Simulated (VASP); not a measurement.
# HfRu3 in VASP: settings compared

The runs below take HfRu3 through relaxation of the atoms, single point, with PBE, PBEsol+D3(BJ).

Program: VASP 6.6.1. These are calculated values, not measurements. Logs are shortened: lines on timing, memory, paths and dates and some standing lists are left out, and cuts for length are marked.

**1. The cell of the first run**

The structure is tetragonal, space group P4/mmm (No. 123). The conventional cell has a = 3.995 Å, b = 3.995 Å, c = 3.956 Å, α = 90.00°, β = 90.00°, γ = 90.00°. Within 3.7 Å of Hf (site symmetry 4/mmm) lie 12 Ru at 2.81 to 2.83 Å. Ru (site symmetry mmm) has 4 Hf at 2.81 Å and 8 Ru at 2.81 to 2.83 Å within 3.7 Å. Ru (site symmetry 4/mmm) has 8 Ru at 2.81 Å and 4 Hf at 2.83 Å within 3.7 Å.

**2. Relaxation of the atoms, PBE**

INCAR

```
PREC = Accurate
ENCUT = 520
EDIFF = 1E-6
ISMEAR = -1
SIGMA = 0.05
LREAL = F
LASPH = T
NELM = 100
ALGO = Fast
ISIF = 2
LWAVE = F
LCHARG = F
GGA = PE
IBRION = 2
NSW = 60
EDIFFG = -0.01
```

KPOINTS

```
Automatic mesh
0
Gamma
  6 6 6
```

POSCAR

```
HfRu3
1.0
    3.9953307300      0.0000000000      0.0000000000
    0.0000000000      3.9953307300      0.0000000000
    0.0000000000      0.0000000000      3.9557730000
Hf Ru
1 3
Direct
    0.0000000000      0.0000000000      0.0000000000
    0.0000000000      0.5000000000      0.5000000000
    0.5000000000      0.0000000000      0.5000000000
    0.5000000000      0.5000000000      0.0000000000
```

Potentials or basis: VASP PAW PBE potentials, release 64 (Hf_pv, Ru_pv).

On the command line:

```sh
$ cat potpaw_PBE.64/Hf_pv/POTCAR potpaw_PBE.64/Ru_pv/POTCAR > POTCAR
$ mpirun -np 1 vasp_std > vasp.out
```

OUTCAR:

```text
PREC = Accurate
   ENCUT = 520
   EDIFF = 1E-6
   ISMEAR = -1
   LREAL = F
   LASPH = T
   NELM = 100
   ISIF = 2
   GGA = PE
   IBRION = 2
   NSW = 60
   EDIFFG = -0.01

 ion  position               nearest neighbor table
   1  0.000  0.000  0.000-   2 2.81   3 2.81   2 2.81   3 2.81   2 2.81   2 2.81   3 2.81   3 2.81
                             4 2.83   4 2.83   4 2.83   4 2.83
   2  0.000  0.500  0.500-   1 2.81   4 2.81   1 2.81   4 2.81   1 2.81   1 2.81   4 2.81   4 2.81
                             3 2.83   3 2.83   3 2.83   3 2.83
   3  0.500  0.000  0.500-   1 2.81   4 2.81   1 2.81   4 2.81   4 2.81   4 2.81   1 2.81   1 2.81
                             2 2.83   2 2.83   2 2.83   2 2.83
   4  0.500  0.500  0.000-   2 2.81   3 2.81   2 2.81   3 2.81   3 2.81   3 2.81   2 2.81   2 2.81
                             1 2.83   1 2.83   1 2.83   1 2.83

  LATTYP: Found a simple tetragonal cell.
 ALAT       =     3.9953307300
 C/A-ratio  =     0.9900990099

  Lattice vectors:

 A1 = (   3.9953307300,   0.0000000000,   0.0000000000)
 A2 = (   0.0000000000,   3.9953307300,   0.0000000000)
 A3 = (   0.0000000000,   0.0000000000,   3.9557730000)

Analysis of symmetry for initial positions (statically):
=====================================================================
 Subroutine PRICEL returns:
 Original cell was already a primitive cell.

 Routine SETGRP: Setting up the symmetry group for a
 simple tetragonal supercell.

 Subroutine GETGRP returns: Found 16 space group operations
 (whereof 16 operations were pure point group operations)
 out of a pool of 16 trial point group operations.

The static configuration has the point symmetry D_4h.

Analysis of symmetry for dynamics (positions and initial velocities):
=====================================================================
 Subroutine PRICEL returns:
 Original cell was already a primitive cell.

 Routine SETGRP: Setting up the symmetry group for a
 simple tetragonal supercell.

 Subroutine GETGRP returns: Found 16 space group operations
 (whereof 16 operations were pure point group operations)
 out of a pool of 16 trial point group operations.

The dynamic configuration has the point symmetry D_4h.

 Subroutine INISYM returns: Found 16 space group operations
 (whereof 16 operations are pure point group operations),
 and found     1 'primitive' translations

----------------------------------------------------------------------------------------

                                     Primitive cell

  volume of cell :      63.1447

  direct lattice vectors                    reciprocal lattice vectors
     3.995330730  0.000000000  0.000000000     0.250292170  0.000000000  0.000000000
     0.000000000  3.995330730  0.000000000     0.000000000  0.250292170  0.000000000
     0.000000000  0.000000000  3.955773000     0.000000000  0.000000000  0.252795092

  length of vectors
     3.995330730  3.995330730  3.955773000     0.250292170  0.250292170  0.252795092

  position of ions in fractional coordinates (direct lattice)
     0.000000000  0.000000000  0.000000000
     0.000000000  0.500000000  0.500000000
     0.500000000  0.000000000  0.500000000
     0.500000000  0.500000000  0.000000000

  ion indices of the primitive-cell ions
   primitive index   ion index
                 1           1
                 2           2
                 3           3
                 4           4

----------------------------------------------------------------------------------------

 KPOINTS: Automatic mesh

Automatic generation of k-mesh.
 Grid dimensions read from file:
 generate k-points for:    6    6    6

 Generating k-lattice:

  Cartesian coordinates                     Fractional coordinates (reciprocal lattice)
     0.041715362  0.000000000  0.000000000     0.166666667  0.000000000  0.000000000
     0.000000000  0.041715362  0.000000000     0.000000000  0.166666667  0.000000000
     0.000000000  0.000000000  0.042132515     0.000000000  0.000000000  0.166666667

  Length of vectors
     0.041715362  0.041715362  0.042132515

  Shift w.r.t. Gamma in fractional coordinates (k-lattice)
     0.000000000  0.000000000  0.000000000

 Subroutine IBZKPT returns following result:
 ===========================================

 Found     40 irreducible k-points:

 Following reciprocal coordinates:
            Coordinates               Weight
  0.000000  0.000000  0.000000      1.000000
  0.166667  0.000000  0.000000      4.000000
  0.333333  0.000000  0.000000      4.000000
  0.500000  0.000000  0.000000      2.000000
  0.166667  0.166667  0.000000      4.000000
  0.333333  0.166667  0.000000      8.000000
[... 16 lines left out ...]
  0.333333  0.000000  0.333333      8.000000
  0.500000  0.000000  0.333333      4.000000
 [... further k-points ...]
   k-points           NKPTS =     40   k-points in BZ     NKDIM =     40   number of bands    NBANDS=     31
   number of dos      NEDOS =    301   number of ions     NIONS =      4
   total plane-waves  NPLWV =  27000
   dimension x,y,z NGX =    30 NGY =   30 NGZ =   30
   dimension x,y,z NGXF=    60 NGYF=   60 NGZF=   60
   ions per type =               1   3
   NGX,Y,Z   is equivalent  to a cutoff of  12.48, 12.48, 12.61 a.u.
   NGXF,Y,Z  is equivalent  to a cutoff of  24.97, 24.97, 25.22 a.u.
 SYSTEM =  unknown system
   PREC   = accura    normal or accurate (medium, high low for compatibility)
   ISTART =      0    job   : 0-new  1-cont  2-samecut
   ICHARG =      2    charge: 1-file 2-atom 10-const
   ISPIN  =      1    spin polarized calculation?
   LNONCOLLINEAR =      F non collinear calculations
   LSORBIT =      F    spin-orbit coupling
   LASPH  =      T    aspherical Exc in radial PAW
   ENCUT  =  520.0 eV  38.22 Ry    6.18 a.u.   7.43  7.43  7.36*2*pi/ulx,y,z
   NELM   =    100;   NELMIN=  2; NELMDL= -5     # of ELM steps
   EDIFF  = 0.1E-05   stopping-criterion for ELM
   LREAL  =      F    real-space projection
   EDIFFG = -.1E-01   stopping-criterion for IOM
   NSW    =     60    number of steps for IOM
   IBRION =      2    ionic relax: 0-MD 1-quasi-New 2-CG
   NFREE  =      1    steps in history (QN), initial steepest desc. (CG)
   ISIF   =      2    stress and relaxation
   ISYM   =      2    0-nonsym 1-usesym 2-fastsym
   POTIM  = 0.5000    time-step for ionic-motion
   TEBEG  =    0.0;   TEEND  =   0.0 temperature during run
   PSTRESS=    0.0 pullay stress
   NELECT =      52.0000    total number of electrons
   NUPDOWN=      -1.0000    fix difference up-down
   EMIN   =  10.00;   EMAX   =-10.00  energy-range for DOS
   EFERMI =   0.00;   METHOD = LEGACY
   ISMEAR =    -1;   SIGMA  =   0.05  broadening in eV -4-tet -1-fermi 0-gaus
   EFERMI_NEDOS =   21; number of points for ismear=-14 and -15
   IALGO  =     68    algorithm
   IMIX   =      4    mixing-type and parameters
     AMIX     =   0.40;   BMIX     =  1.00
     AMIX_MAG =   1.60;   BMIX_MAG =  1.00
  volume/ion in A,a.u.               =      15.79       106.53
  Fermi-wavevector in a.u.,A,eV,Ry     =   1.534489  2.899763 32.037030  2.354655
  Thomas-Fermi vector in A             =   2.641409
   LORBIT       =      0    0 simple, 1 ext, 2 COOP (PROOUT), +10 PAW based schemes
   GGA     = PE    functional components
   LHFCALC =     F    Hartree Fock is set to
   AEXX    =    0.0000 exact exchange contribution
   IVDW    =     0    specifies the selected vdW correction
   LEPSILON=     F    determine dielectric tensor
   LRPA    =     F    only Hartree local field effects (RPA)
 conjugate gradient relaxation of ions
 non-spin polarized calculation
 RMM-DIIS sequential band-by-band and
  energy-cutoff  :      520.00
  volume of cell :       63.14
 maximum number of plane-waves:      1743
 NGX is ok and might be reduce to    30

 number of electron      51.9999986 magnetization

 Free energy of the ion-electron system (eV)
  ---------------------------------------------------
  ext. energy  EPLUGINS =         0.00000000
  ---------------------------------------------------
  free energy    TOTEN  =       -38.39043030 eV

  energy without entropy =      -38.34642297  energy(sigma->0) =      -38.36842663

 E-fermi :   9.4366     XC(G=0): -13.1291

 val. band max:        9.4303545302   @ k =   0.1667   0.1667   0.0000
 cond. band min:       9.4376695142   @ k =   0.1667   0.1667   0.3333
 fundamental gap:      0.0073149841
 Fermi energy:         9.4365635828

 k-point     1 :       0.0000    0.0000    0.0000
  band No.  band energies     occupation
      1     -33.0725      2.00000
      2     -33.0668      2.00000
      3     -33.0668      2.00000
      4     -32.7369      2.00000
      5     -32.7348      2.00000
      6     -32.7348      2.00000
[... 23 lines left out ...]
     30      13.0974      0.00000
     31      13.2931      0.00000

 k-point     2 :       0.1667    0.0000    0.0000
  band No.  band energies     occupation
      1     -33.0562      2.00000
      2     -33.0512      2.00000
      3     -33.0389      2.00000
      4     -32.7424      2.00000
      5     -32.7405      2.00000
      6     -32.7365      2.00000
[... 23 lines left out ...]
     30      13.1376      0.00000
     31      13.2684      0.00000

 k-point     3 :       0.3333    0.0000    0.0000
  band No.  band energies     occupation
      1     -33.0181      2.00000
      2     -33.0149      2.00000
      3     -32.9627      2.00000
      4     -32.7611      2.00000
      5     -32.7592      2.00000
      6     -32.7401      2.00000
[... 23 lines left out ...]
     30      12.2816      0.00000
     31      12.3313      0.00000

 k-point     4 :       0.5000    0.0000    0.0000
  band No.  band energies     occupation
      1     -32.9945      2.00000
      2     -32.9926      2.00000
      3     -32.8821      2.00000
      4     -32.8161      2.00000
      5     -32.7768      2.00000
      6     -32.7742      2.00000
[... 635 lines left out ...]
     30      12.3659      0.00000
     31      12.6218      0.00000

 k-point    23 :       0.3333    0.0000    0.3333
  band No.  band energies     occupation
      1     -33.0624      2.00000
      2     -32.9490      2.00000
      3     -32.9132      2.00000
      4     -32.8486      2.00000
      5     -32.7638      2.00000
      6     -32.7568      2.00000
[... 23 lines left out ...]
     30      12.6033      0.00000
     31      12.8098      0.00000

 k-point    24 :       0.5000    0.0000    0.3333
  band No.  band energies     occupation
      1     -33.0623      2.00000
      2     -32.9494      2.00000
      3     -32.9202      2.00000
      4     -32.8051      2.00000
      5     -32.7811      2.00000
      6     -32.7717      2.00000
[... 23 lines left out ...]
     30      12.4235      0.00000
     31      12.8240      0.00000

 [... further k-points ...]

------------------------ aborting loop because EDIFF is reached ----------------------------------------

  FORCE on cell =-STRESS in cart. coord.  units (eV):
  Direction    XX          YY          ZZ          XY          YZ          ZX
  --------------------------------------------------------------------------------------
  -------------------------------------------------------------------------------------
  Total       -2.5961863     -2.5961863     -2.0781456      0.0000000      0.0000000      0.0000000
  in kB      -65.8733271    -65.8733271    -52.7290222      0.0000000      0.0000000      0.0000000
  external PRESSURE =     -61.4918921 kB  Pullay stress =       0.0000000 kB

 VOLUME and BASIS-vectors are now :
 -----------------------------------------------------------------------------
  energy-cutoff  :      520.00
  volume of cell :       63.14
      direct lattice vectors                 reciprocal lattice vectors
     3.995330730  0.000000000  0.000000000     0.250292170  0.000000000  0.000000000
     0.000000000  3.995330730  0.000000000     0.000000000  0.250292170  0.000000000
     0.000000000  0.000000000  3.955773000     0.000000000  0.000000000  0.252795092

 POSITION                                       TOTAL-FORCE (eV/Angst)
 -----------------------------------------------------------------------------------
      0.00000      0.00000      0.00000         0.000000      0.000000      0.000000
      0.00000      1.99767      1.97789         0.000000      0.000000      0.000000
      1.99767      0.00000      1.97789         0.000000      0.000000      0.000000
      1.99767      1.99767      0.00000         0.000000      0.000000      0.000000
 -----------------------------------------------------------------------------------
    total drift:                                0.000000      0.000000     -0.000000

  FREE ENERGIE OF THE ION-ELECTRON SYSTEM (eV)
  ---------------------------------------------------
  free  energy   TOTEN  =       -38.3904303023 eV

  energy  without entropy=      -38.3464229675  energy(sigma->0) =      -38.36842663

 reached required accuracy - stopping structural energy minimisation
```

It took 94 s on 1 thread of Intel Xeon 8481C, shared host; peak memory 0.21 GiB.

Results:

```yaml
Free_energy: -38.3904 eV
Pressure_after_relaxing: -6.1 GPa
Band_gap_on_the_k_mesh: zero (bands 26 and 27 overlap by 2.82 eV)
```

Final structure:
```
Hf Ru
1.0
     3.99533    0.00000    0.00000
     0.00000    3.99533    0.00000
     0.00000    0.00000    3.95577
Hf Ru
1 3
Direct
  0.00000 0.00000 0.00000
  0.00000 0.50000 0.50000
  0.50000 0.00000 0.50000
  0.50000 0.50000 0.00000
```

Caveat: spin-orbit coupling is left out, which moves the levels of the heavy elements.

**3. Relaxation of the atoms, PBE**

This run uses another cell than the first one, of 16.74 Å³/atom.

INCAR

```
SYSTEM = HfRu3
PREC = Accurate
ENCUT = 520
EDIFF = 1E-6
ISMEAR = -1
SIGMA = 0.05
LREAL = .False.
LASPH = .True.
NELM = 80
ALGO = Normal
ISIF = 2
LWAVE = .False.
LCHARG = .False.
GGA = PE
IBRION = 2
NSW = 60
EDIFFG = -0.01
```

KPOINTS

```
Automatic mesh
0
Gamma
  6 6 6
  0 0 0
```

POSCAR, as its differences from that of step 2:

```diff
@@ -2,4 +2,4 @@
 1.0
-    3.9953307300      0.0000000000      0.0000000000
-    0.0000000000      3.9953307300      0.0000000000
+    4.1140039200      0.0000000000      0.0000000000
+    0.0000000000      4.1140039200      0.0000000000
     0.0000000000      0.0000000000      3.9557730000
```

Potentials or basis: VASP PAW PBE potentials, release 64 (Hf_pv, Ru_pv).

On the command line:

```sh
$ cat potpaw_PBE.64/Hf_pv/POTCAR potpaw_PBE.64/Ru_pv/POTCAR > POTCAR
$ mpirun -np 1 vasp_std > vasp.out
```

Wall time 79 s (1 thread of Intel Xeon 8481C, shared host); peak memory 0.22 GiB.

Results (log left out):

```yaml
Free_energy: -38.0948 eV
Pressure_after_relaxing: -16.5 GPa
Band_gap_on_the_k_mesh: zero (bands 26 and 27 overlap by 2.48 eV)
```

Stress tensor (GPa, compression positive):
```
-17.77   0.00   0.00
  0.00 -17.77   0.00
  0.00   0.00 -13.98
```

Final structure:
```
Hf Ru
1.0
     4.11400    0.00000    0.00000
     0.00000    4.11400    0.00000
     0.00000    0.00000    3.95577
Hf Ru
1 3
Direct
  0.00000 0.00000 0.00000
  0.00000 0.50000 0.50000
  0.50000 0.00000 0.50000
  0.50000 0.50000 0.00000
```

Levels at points of the mesh, in eV from the Fermi level:
```tsv
k point	band 23	band 24	band 25	band 26	band 27	band 28	band 29	band 30
(0.00, 0.00, 0.00)	0.27	0.61	1.46	1.71	1.94	1.94	3.25	3.25
(0.50, 0.00, 0.00)	-1.03	-0.69	-0.29	-0.25	-0.20	0.77	1.95	2.25
(0.50, 0.50, 0.00)	-1.87	-0.94	-0.79	-0.77	-0.77	-0.12	-0.04	2.82
(0.00, 0.00, 0.50)	-0.69	-0.44	-0.39	-0.39	-0.15	0.60	1.72	2.01
(0.50, 0.00, 0.50)	-1.87	-0.91	-0.68	-0.68	-0.67	0.02	0.08	2.84
(0.50, 0.50, 0.50)	-1.05	-0.60	0.94	1.34	1.34	1.38	1.44	1.44
```

Caveat: spin-orbit coupling is left out, which moves the levels of the heavy elements.

**4. Single point, PBEsol+D3(BJ)**

This run uses another cell than the first one, of 14.57 Å³/atom.

INCAR

```
SYSTEM = HfRu3
PREC = Accurate
ENCUT = 520
EDIFF = 1E-6
ISMEAR = -1
SIGMA = 0.05
LREAL = .FALSE.
LASPH = .TRUE.
NELM = 60
ALGO = Normal
ISIF = 2
LWAVE = .FALSE.
LCHARG = .TRUE.
GGA = PS
IVDW = 12
LELF = .TRUE.
LVHAR = .TRUE.
NBANDS = 34
```

KPOINTS

```
regular mesh
0
G
  7 7 7
  0 0 0
```

POSCAR

```
HfRu3
1.0
    3.8770382282      0.0000000000      0.0000000000
    0.0000000000      3.8770382282      0.0000000000
    0.0000000000      0.0000000000      3.8770382282
Hf Ru
1 3
Direct
    0.0000000000      0.0000000000      0.0000000000
    0.0000000000      0.5000000000      0.5000000000
    0.5000000000      0.0000000000      0.5000000000
    0.5000000000      0.5000000000      0.0000000000
```

On the command line:

```sh
$ cat potpaw_PBE.64/Hf_pv/POTCAR potpaw_PBE.64/Ru_pv/POTCAR > POTCAR
$ mpirun -np 1 vasp_std > vasp.out
```

Wall time 23 s (1 thread of Intel Xeon 8481C, shared host); peak memory 0.2 GiB.

The run converged. Its results:

```yaml
Free_energy: -44.2058 eV
Pressure: -2.5 GPa
Band_gap_on_the_k_mesh: zero (bands 26 and 27 overlap by 2.91 eV)
Dispersion_energy_per_atom: -0.609 eV
```

Levels at points of the mesh, in eV from the Fermi level:
| k point | band 24 | band 25 | band 26 | band 27 | band 28 | band 29 |
| --- | --- | --- | --- | --- | --- | --- |
| (0.00, 0.00, 0.00) | 0.73 | 1.97 | 2.50 | 2.50 | 2.50 | 4.21 |

Caveat: three body term missing; the PAW data sets were made with another functional, which shifts forces and pressure a little; spin-orbit coupling is left out, which moves the levels of the heavy elements.

**5. Overview**

| task | level | cell | k mesh | gap on the mesh (eV) | pressure (GPa) |
| --- | --- | --- | --- | --- | --- |
| relaxation of the atoms | PBE | atoms relaxed from a = 3.995, b = 3.995, c = 3.956 Å, 4 atoms | 6 × 6 × 6 | none | -6.1 |
| relaxation of the atoms | PBE | atoms relaxed from a = 4.114, b = 4.114, c = 3.956 Å, 4 atoms | 6 × 6 × 6 | none | -16.5 |
| single point | PBEsol+D3(BJ) | a = 3.877 Å, 4 atoms | 7 × 7 × 7 | none | -2.5 |

Alike in all rows: potentials or basis VASP PAW PBE potentials, release 64 (Hf_pv, Ru_pv); no spin polarisation; cutoff (eV) 520; smearing fermi-dirac 0.05 eV.

Caveats: spin-orbit coupling is left out, which moves the levels of the heavy elements; three body term missing (at least some runs); the PAW data sets were made with another functional, which shifts forces and pressure a little (at least some runs).

Absolute energies hang on the potentials; compare differences alone.

The gap in the log of VASP goes by the Fermi energy; the results here count the filled bands.